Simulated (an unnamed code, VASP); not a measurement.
# Two plane-wave programs on AlNi3

INCAR

```
SYSTEM = AlNi3
  PREC = Accurate
  ENCUT = 520
  EDIFF = 1E-6
  ISMEAR = 0
  SIGMA = 0.15
  LREAL = .False.
  LASPH = .True.
  NELM = 80
  ALGO = Fast
  ISIF = 2
  LWAVE = .False.
  LCHARG = .True.
  GGA = PS
  LELF = .True.
  LVHAR = .True.
  NBANDS = 24
```

KPOINTS

```
regular mesh
0
Gamma
  14 14 14
  0 0 0
```

The input POSCAR:

```
AlNi3
1.0
    0.0000000000      2.9103441737      2.7984078593
    2.9103441737      0.0000000000      2.7984078593
    2.9103441737      2.9103441737      0.0000000000
Al Ni
1 3
Direct
    0.5000000000      0.5000000000      0.5000000000
    0.2500000000      0.2500000000      0.2500000000
    0.0000000000      0.0000000000      0.0000000000
    0.7500000000      0.7500000000      0.7500000000
```

Input for the unnamed code:

```yaml
crystal:
  lattice:
    - [0.0, 2.9103441737, 2.7984078593]
    - [2.9103441737, 0.0, 2.7984078593]
    - [2.9103441737, 2.9103441737, 0.0]
  atoms:
    - { symbol: Al, position: [0.5, 0.5, 0.5] }
    - { symbol: Ni, position: [0.25, 0.25, 0.25] }
    - { symbol: Ni, position: [0.0, 0.0, 0.0] }
    - { symbol: Ni, position: [0.75, 0.75, 0.75] }
basis:
  ecutwfc: 420
kpoints:
  mp_grid: { grid: [14, 14, 14] }
hamiltonian:
  xc: pbesol
scf:
  occupations: { method: gaussian, width: 0.15 }
output:
  forces: true
  stress: true
  eigenvalues: true
```

Change from the starting cell: strain +0.040 along x and y, +0.000 along z, atoms carried along.

Alike in both runs: task single point; functional PBEsol; k mesh 14 × 14 × 14; occupations gaussian, width 0.15 eV; no spin polarisation.

```csv
,VASP,unnamed code
version,VASP 6.6.1,unnamed code
potentials or method,"VASP PAW PBE potentials, release 64 (Al, Ni)","scalar-relativistic, plane waves, PAW"
plane-wave cutoff (eV),520,420
valence electrons in the cell,33,57
```

|  | VASP | unnamed code | unnamed code less VASP |
| --- | --- | --- | --- |
| gap on the k mesh at the Fermi level (eV) | none | none | - |
| pressure (GPa) | -13.0 | -13.1 | -0.13 |
| traceless stress, the component that is largest in VASP (GPa) | -0.25 | -0.30 | -0.047 |

VASP's potentials were made for PBE, not for PBEsol. A gap of «none» marks a metal or a gap that the smearing closes. The functional is the same, so the differences come from potentials, cutoffs and numerics. VASP's potentials hold 33 valence electrons a cell and the unnamed code's 57, so a difference there can come from the potentials and not from the codes.

Time and hardware:

|  | unnamed code | VASP |
| --- | --- | --- |
| wall time | 12 s | not given |
| run on | 2 threads | 1 core |
| processor | Intel Xeon Platinum 8488C (Sapphire Rapids) | Intel Xeon 6975P-C (Granite Rapids) |
| launch command | `dft run input.yaml --threads 2 --pin off --max-ram 5120MiB --backend cpu --events-out ev --progress --plain --runs-dir out` | `mpirun -np 1 vasp_std > vasp.out` |

Each time is that of a single run on a host shared with other jobs, which can slow it. A time includes anything else that the run computed. The unnamed code was a development build. These times show the scale of the cost.
